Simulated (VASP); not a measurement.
A run of VASP 6.6.1 is set up as follows.

The input INCAR:

```
SYSTEM = Al6W
ALGO = Normal
EDIFF = 1E-6
ENCUT = 500
GGA = PE
GGA_COMPAT = .FALSE.
ISIF = 2
ISMEAR = 0
LASPH = .TRUE.
LCHARG = .FALSE.
LREAL = .FALSE.
LWAVE = .FALSE.
NBANDS = 25
NELM = 120
PREC = Accurate
SIGMA = 0.2
```

File KPOINTS:

```
k-points
0
G
  3 3 3
  0 0 0
```

POSCAR

```
Al6W
1.0
    5.6150304165      0.0000000000      0.0000000000
    0.0000000000      5.6150304165      0.0000000000
    0.0000000000      0.0000000000      3.7760912863
Al W
6 1
Direct
    0.2566128705      0.2566128705      0.2577658051
    0.7433871295      0.7433871295      0.2577658051
    0.7433871295      0.2566128705      0.2577658051
    0.2566128705      0.7433871295      0.2577658051
    0.5000000000      0.0000000000      0.7574773233
    0.0000000000      0.5000000000      0.7574773233
    0.0000000000      0.0000000000      0.7576441330
```

Potentials or basis: VASP PAW PBE potentials, release 64 (Al, W_sv).

Launch:

```console
$ cat potpaw_PBE.64/Al/POTCAR potpaw_PBE.64/W_sv/POTCAR > POTCAR
$ mpirun -np 1 vasp_std > vasp.out
```

(1) Estimate the band gap on the k mesh.

(2) What does it give for the largest force?

(3) Predict the pressure.

Answers

(1) zero (bands 16 and 17 overlap by 0.75 eV).

(2) 0.021 eV/Å.

(3) 0.1 GPa.

Caveat: the k points lie up to 0.55 Å⁻¹ apart, too coarse for converged energies and pressures of a metal; spin-orbit coupling is left out, which moves the levels of the heavy elements.

Cost: the PBE single point behind this (7 atoms in its input) took 21 s of wall time on one MPI rank of Intel Xeon (Emerald Rapids). The host was shared, so the time is rough.
